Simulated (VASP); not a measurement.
# BP (P1) in VASP: a series of runs

Runs on BP. Level: PBE. Tasks: single point.

Program: VASP 6.6.1. These are calculated values, not measurements. Logs are shortened: lines on timing, memory, paths and dates and some standing lists are left out, and cuts for length are marked.

## Step 1: The cell of the first run

The typed cell holds 8 atoms: a = 6.418 Å, b = 6.418 Å, c = 3.209 Å, α = 60.00°, β = 60.00°, γ = 60.00°.

## Step 2: Single point, PBE

File INCAR:

```
PREC     = Accurate       # precision mode
ENCUT    = 420            # plane-wave cutoff, eV
EDIFF    = 1E-6           # SCF threshold, eV
ISMEAR   = 0              # smearing method
SIGMA    = 0.01           # smearing width, eV
LREAL    = False          # projectors in reciprocal space
LASPH    = True           # aspherical terms in the spheres
NELM     = 120            # most SCF steps
ALGO     = Normal         # electronic algorithm
ISIF     = 2              # what is computed and relaxed
LWAVE    = False          # write WAVECAR
LCHARG   = False          # write CHGCAR
GGA      = PE             # functional
NBANDS   = 26             # bands
GGA_COMPAT= False
```

File KPOINTS:

```
Automatic mesh
0
Gamma
  3 3 3
```

File POSCAR:

```
BP
1.0
    0.0000000000      4.5380000000      4.5380000000
    4.5380000000      0.0000000000      4.5380000000
    2.2690000000      2.2690000000      0.0000000000
B P
4 4
Direct
    0.0044323491      0.0043680035     -0.0012639929
    0.0055196122      0.4998151168      0.0077668576
    0.5053992948     -0.0145061701      0.0060691935
    0.4904248568      0.5020960776     -0.0005037461
    0.1271437858      0.1308826576      0.2369997796
    0.1252697223      0.6254726752      0.2588594094
    0.6214789555      0.1229205597      0.2658591891
    0.6240914500      0.6235956368      0.2340696342
```

Potentials or basis: VASP PAW PBE potentials, release 64 (B, P).

On the command line:

```bash
$ cat potpaw_PBE.64/B/POTCAR potpaw_PBE.64/P/POTCAR > POTCAR
$ mpirun -np 1 vasp_std > vasp.out
```

OUTCAR:

```text
PREC = Accurate
   ENCUT = 420
   EDIFF = 1E-6
   ISMEAR = 0
   LREAL = False
   LASPH = True
   NELM = 120
   ISIF = 2
   GGA = PE

 ion  position               nearest neighbor table
   1  0.004  0.004  0.999-   5 1.93   6 1.99   5 2.00   7 2.01
   2  0.006  0.500  0.008-   5 1.93   6 1.94   6 1.96   8 2.00
   3  0.505  0.985  0.006-   8 1.90   7 1.94   5 1.98   7 2.01
   4  0.490  0.502  0.999-   6 1.91   8 1.95   7 1.99   8 2.01
   5  0.127  0.131  0.237-   1 1.93   2 1.93   3 1.98   1 2.00
   6  0.125  0.625  0.259-   4 1.91   2 1.94   2 1.96   1 1.99
   7  0.621  0.123  0.266-   3 1.94   4 1.99   1 2.01   3 2.01
   8  0.624  0.624  0.234-   3 1.90   4 1.95   2 2.00   4 2.01

  LATTYP: Found a base centered orthorhombic cell.
 ALAT       =     6.4177011460
 B/A-ratio  =     1.4142135624
 C/A-ratio  =     0.5000000000

  Lattice vectors:

 A1 = (  -2.2690000000,   2.2690000000,  -4.5380000000)
 A2 = (  -2.2690000000,   2.2690000000,   4.5380000000)
 A3 = (   2.2690000000,   2.2690000000,   0.0000000000)

Analysis of symmetry for initial positions (statically):
=====================================================================
 Subroutine PRICEL returns:
 Original cell was already a primitive cell.

 Routine SETGRP: Setting up the symmetry group for a
 base centered orthorhombic supercell.

 Subroutine GETGRP returns: Found  1 space group operations
 (whereof  1 operations were pure point group operations)
 out of a pool of  8 trial point group operations.

The static configuration has the point symmetry C_1 .

Analysis of symmetry for dynamics (positions and initial velocities):
=====================================================================
 Subroutine PRICEL returns:
 Original cell was already a primitive cell.

 Routine SETGRP: Setting up the symmetry group for a
 base centered orthorhombic supercell.

 Subroutine GETGRP returns: Found  1 space group operations
 (whereof  1 operations were pure point group operations)
 out of a pool of  8 trial point group operations.

The dynamic configuration has the point symmetry C_1 .

 Subroutine INISYM returns: Found  1 space group operations
 (whereof  1 operations are pure point group operations),
 and found     1 'primitive' translations

----------------------------------------------------------------------------------------

                                     Primitive cell

  volume of cell :      93.4530

  direct lattice vectors                    reciprocal lattice vectors
     0.000000000  4.538000000  4.538000000    -0.110180696  0.110180696  0.110180696
     4.538000000  0.000000000  4.538000000     0.110180696 -0.110180696  0.110180696
     2.269000000  2.269000000  0.000000000     0.220361393  0.220361393 -0.220361393

  length of vectors
     6.417701146  6.417701146  3.208850573     0.190838564  0.190838564  0.381677128

  position of ions in fractional coordinates (direct lattice)
     0.004432349  0.004368003  0.998736007
     0.005519612  0.499815117  0.007766858
     0.505399295  0.985493830  0.006069193
     0.490424857  0.502096078  0.999496254
     0.127143786  0.130882658  0.236999780
     0.125269722  0.625472675  0.258859409
     0.621478956  0.122920560  0.265859189
     0.624091450  0.623595637  0.234069634

  ion indices of the primitive-cell ions
   primitive index   ion index
                 1           1
                 2           2
                 3           3
                 4           4
                 5           5
                 6           6
                 7           7
                 8           8

----------------------------------------------------------------------------------------

 KPOINTS: Automatic mesh

Automatic generation of k-mesh.
 Grid dimensions read from file:
 generate k-points for:    3    3    3

 Generating k-lattice:

  Cartesian coordinates                     Fractional coordinates (reciprocal lattice)
    -0.036726899  0.036726899  0.036726899     0.333333333  0.000000000  0.000000000
     0.036726899 -0.036726899  0.036726899     0.000000000  0.333333333  0.000000000
     0.073453798  0.073453798 -0.073453798     0.000000000  0.000000000  0.333333333

  Length of vectors
     0.063612855  0.063612855  0.127225709

  Shift w.r.t. Gamma in fractional coordinates (k-lattice)
     0.000000000  0.000000000  0.000000000

 Subroutine IBZKPT returns following result:
 ===========================================

 Found     14 irreducible k-points:

 Following reciprocal coordinates:
            Coordinates               Weight
  0.000000  0.000000  0.000000      1.000000
  0.333333  0.000000  0.000000      2.000000
  0.000000 -0.333333  0.000000      2.000000
  0.333333  0.333333  0.000000      2.000000
 -0.333333  0.333333  0.000000      2.000000
  0.000000  0.000000  0.333333      2.000000
 -0.333333 -0.333333  0.333333      2.000000
  0.333333  0.000000  0.333333      2.000000
  0.333333 -0.333333  0.333333      2.000000
  0.000000 -0.333333 -0.333333      2.000000
  0.333333 -0.333333 -0.333333      2.000000
 -0.333333  0.000000  0.333333      2.000000
  0.000000 -0.333333  0.333333      2.000000
  0.333333  0.333333  0.333333      2.000000
   k-points           NKPTS =     14   k-points in BZ     NKDIM =     14   number of bands    NBANDS=     26
   number of dos      NEDOS =    301   number of ions     NIONS =      8
   total plane-waves  NPLWV =  55296
   dimension x,y,z NGX =    48 NGY =   48 NGZ =   24
   dimension x,y,z NGXF=    96 NGYF=   96 NGZF=   48
   ions per type =               4   4
   NGX,Y,Z   is equivalent  to a cutoff of  12.43, 12.43, 12.43 a.u.
   NGXF,Y,Z  is equivalent  to a cutoff of  24.87, 24.87, 24.87 a.u.
 SYSTEM =  unknown system
   PREC   = accura    normal or accurate (medium, high low for compatibility)
   ISTART =      0    job   : 0-new  1-cont  2-samecut
   ICHARG =      2    charge: 1-file 2-atom 10-const
   ISPIN  =      1    spin polarized calculation?
   LNONCOLLINEAR =      F non collinear calculations
   LSORBIT =      F    spin-orbit coupling
   LASPH  =      T    aspherical Exc in radial PAW
   ENCUT  =  420.0 eV  30.87 Ry    5.56 a.u.  10.72 10.72  5.36*2*pi/ulx,y,z
   NELM   =    120;   NELMIN=  2; NELMDL= -5     # of ELM steps
   EDIFF  = 0.1E-05   stopping-criterion for ELM
   LREAL  =      F    real-space projection
   EDIFFG = 0.1E-04   stopping-criterion for IOM
   NSW    =      0    number of steps for IOM
   IBRION =     -1    ionic relax: 0-MD 1-quasi-New 2-CG
   NFREE  =      0    steps in history (QN), initial steepest desc. (CG)
   ISIF   =      2    stress and relaxation
   ISYM   =      2    0-nonsym 1-usesym 2-fastsym
   POTIM  = 0.5000    time-step for ionic-motion
   TEBEG  =    0.0;   TEEND  =   0.0 temperature during run
   PSTRESS=    0.0 pullay stress
   NELECT =      32.0000    total number of electrons
   NUPDOWN=      -1.0000    fix difference up-down
   EMIN   =  10.00;   EMAX   =-10.00  energy-range for DOS
   EFERMI =   0.00;   METHOD = LEGACY
   ISMEAR =     0;   SIGMA  =   0.01  broadening in eV -4-tet -1-fermi 0-gaus
   EFERMI_NEDOS =   21; number of points for ismear=-14 and -15
   IALGO  =     38    algorithm
   IMIX   =      4    mixing-type and parameters
     AMIX     =   0.40;   BMIX     =  1.00
     AMIX_MAG =   1.60;   BMIX_MAG =  1.00
  volume/ion in A,a.u.               =      11.68        78.83
  Fermi-wavevector in a.u.,A,eV,Ry     =   1.145320  2.164342 17.847562  1.311759
  Thomas-Fermi vector in A             =   2.282009
   LORBIT       =      0    0 simple, 1 ext, 2 COOP (PROOUT), +10 PAW based schemes
   GGA     = PE    functional components
   LHFCALC =     F    Hartree Fock is set to
   AEXX    =    0.0000 exact exchange contribution
   IVDW    =     0    specifies the selected vdW correction
   LEPSILON=     F    determine dielectric tensor
   LRPA    =     F    only Hartree local field effects (RPA)
 non-spin polarized calculation
 Gauss-broadening in eV      SIGMA  =   0.01
  energy-cutoff  :      420.00
  volume of cell :       93.45
 maximum number of plane-waves:      1851
 NGX is ok and might be reduce to    48
   NGX = 21   NGY = 21   NGZ = 11

 number of electron      32.0000000 magnetization

 Free energy of the ion-electron system (eV)
  ---------------------------------------------------
  ext. energy  EPLUGINS =         0.00000000
  ---------------------------------------------------
  free energy    TOTEN  =       -51.08436915 eV

  energy without entropy =      -51.08436915  energy(sigma->0) =      -51.08436915

 E-fermi :   7.6755     XC(G=0): -10.8975

 val. band max:        7.6090953704   @ k =   0.0000   0.0000   0.0000
 cond. band min:       8.7730907378   @ k =   0.0000   0.0000   0.0000
 fundamental gap:      1.1639953674
 Fermi energy:         7.6755259703

 k-point     1 :       0.0000    0.0000    0.0000
  band No.  band energies     occupation
      1      -8.0232      2.00000
      2      -4.7198      2.00000
      3      -4.6785      2.00000
      4      -3.1570      2.00000
      5      -1.6329      2.00000
      6      -1.5618      2.00000
[... 18 lines left out ...]
     25      12.1668      0.00000
     26      12.1910      0.00000

 k-point     2 :       0.3333    0.0000    0.0000
  band No.  band energies     occupation
      1      -7.5285      2.00000
      2      -6.1092      2.00000
      3      -4.5358      2.00000
      4      -3.8878      2.00000
      5      -0.9480      2.00000
      6      -0.1537      2.00000
[... 18 lines left out ...]
     25      12.4120      0.00000
[... 318 lines left out ...]
     25      13.6950      0.00000
     26      13.8140      0.00000

 k-point    14 :       0.3333    0.3333    0.3333
  band No.  band energies     occupation
      1      -6.7170      2.00000
      2      -3.6837      2.00000
      3      -3.5922      2.00000
      4      -3.4786      2.00000
      5      -0.7275      2.00000
      6      -0.6279      2.00000
[... 18 lines left out ...]
     25      15.5891      0.00000
     26      15.6819      0.00000

------------------------ aborting loop because EDIFF is reached ----------------------------------------

  FORCE on cell =-STRESS in cart. coord.  units (eV):
  Direction    XX          YY          ZZ          XY          YZ          ZX
  --------------------------------------------------------------------------------------
  -------------------------------------------------------------------------------------
  Total        1.6705644      1.6318159      0.1796728      1.1230166     -0.0832726      0.5691201
  in kB       28.6404829     27.9761706      3.0803458     19.2532160     -1.4276413      9.7571063
  external PRESSURE =      19.8989998 kB  Pullay stress =       0.0000000 kB

 VOLUME and BASIS-vectors are now :
 -----------------------------------------------------------------------------
  energy-cutoff  :      420.00
  volume of cell :       93.45
      direct lattice vectors                 reciprocal lattice vectors
     0.000000000  4.538000000  4.538000000    -0.110180696  0.110180696  0.110180696
     4.538000000  0.000000000  4.538000000     0.110180696 -0.110180696  0.110180696
     2.269000000  2.269000000  0.000000000     0.220361393  0.220361393 -0.220361393

 POSITION                                       TOTAL-FORCE (eV/Angst)
 -----------------------------------------------------------------------------------
      2.28595      2.28625      0.03994        -0.198225     -0.689713     -0.470805
      2.28578      0.04267      2.29321         0.033525     -0.710500     -0.212319
      4.48594      2.30727      6.76567         1.239876     -0.450793      0.794696
      4.54637      4.49341      4.50406        -0.843255      0.395909      0.441440
      1.13170      1.11473      1.17092         0.090179      1.040612     -0.492910
      3.42575      1.15583      3.40687         0.487655     -0.392750      0.156992
      1.16105      3.42351      3.37808        -0.904558     -0.247245      0.328807
      3.36098      3.36323      5.66200         0.094802      1.054479     -0.545901
 -----------------------------------------------------------------------------------
    total drift:                               -0.000030     -0.000028      0.000030

  FREE ENERGIE OF THE ION-ELECTRON SYSTEM (eV)
  ---------------------------------------------------
  free  energy   TOTEN  =       -51.0843691458 eV

  energy  without entropy=      -51.0843691458  energy(sigma->0) =      -51.08436915
```

It took 85 s on 1 thread of AMD EPYC, shared host; peak memory 0.18 GiB.

Results:

```
Free energy            : -51.0844 eV
Pressure               : 2.0 GPa
Largest force          : 1.540 eV/Å
Band gap on the k mesh : 1.16 eV
```

Forces in eV/Å, atoms in the order of the input:
```
B   -0.198 -0.690 -0.471
B    0.034 -0.711 -0.212
B    1.240 -0.451  0.795
B   -0.843  0.396  0.441
P    0.090  1.041 -0.493
P    0.488 -0.393  0.157
P   -0.905 -0.247  0.329
P    0.095  1.054 -0.546
```

Levels at points of the mesh, in eV from the valence-band top:
```
           k point  band 13  band 14  band 15  band 16  band 17  band 18  band 19  band 20
(0.00, 0.00, 0.00)    -1.75    -0.30    -0.13     0.00     1.16     1.47     3.14     3.24
```

Caveat: the k points lie up to 0.65 Å⁻¹ apart; an odd mesh through Γ misses points on the zone boundary, where band edges can lie; forces of over 1 eV/Å act on the atoms, so gaps and moduli don't describe the material at rest.

## Step 3: Single point, PBE

File INCAR:

```
ALGO = Normal ; EDIFF = 1E-6
ENCUT = 420 ; GGA = PE
GGA_COMPAT = False ; ISIF = 2
ISMEAR = 0 ; LASPH = True
LCHARG = False ; LREAL = False
LWAVE = False ; NBANDS = 26
NELM = 120 ; PREC = Accurate
SIGMA = 0.01
```

File KPOINTS:

```
k-points
0
Gamma
  3 3 3
```

File POSCAR:

```
BP
1.0
    0.0000000000      4.5380000000      4.5380000000
    4.5380000000      0.0000000000      4.5380000000
    2.2690000000      2.2690000000      0.0000000000
B P
4 4
Direct
   -0.0049293742      0.0076503967     -0.0130363596
   -0.0044388497      0.5074979066      0.0033439841
    0.4971456589      0.0086463200      0.0106782724
    0.5068172102      0.4915646761     -0.0254960335
    0.1303449758      0.1284591230      0.2439341119
    0.1216898413      0.6320796606      0.2636568973
    0.6242712649      0.1196337594      0.2627774350
    0.6255806523      0.6144669458      0.2381855443
```

Potentials or basis: VASP PAW PBE potentials, release 64 (B, P).

On the command line:

```bash
$ cat potpaw_PBE.64/B/POTCAR potpaw_PBE.64/P/POTCAR > POTCAR
$ mpirun -np 1 vasp_std > vasp.out
```

It took 87 s on 1 thread of AMD EPYC, shared host; peak memory 0.18 GiB.

It converged, with:

* Free energy: -51.0207 eV
* Pressure: 2.0 GPa
* Largest force: 1.680 eV/Å
* Band gap on the k mesh: 1.05 eV

Forces in eV/Å, atoms in the order of the input:
```
B    0.123  1.053  0.331
B   -0.024  0.679  0.049
B   -1.414  0.241 -0.875
B    1.023 -0.028 -0.437
P    0.284 -1.008 -0.540
P   -1.043 -0.480  0.075
P    0.375 -0.017  0.551
P    0.676 -0.439  0.846
```

Stress tensor (GPa, compression positive):
```
 2.57  2.82 -1.20
 2.82  2.98  0.17
-1.20  0.17  0.37
```

Levels at points of the mesh, in eV from the valence-band top:
| k point | band 13 | band 14 | band 15 | band 16 | band 17 | band 18 | band 19 | band 20 |
| --- | --- | --- | --- | --- | --- | --- | --- | --- |
| (0.00, 0.00, 0.00) | -1.87 | -0.53 | -0.30 | 0.00 | 1.05 | 1.33 | 2.88 | 3.13 |

Caveat: the k points lie up to 0.65 Å⁻¹ apart; an odd mesh through Γ misses points on the zone boundary, where band edges can lie; forces of over 1 eV/Å act on the atoms, so gaps and moduli don't describe the material at rest.
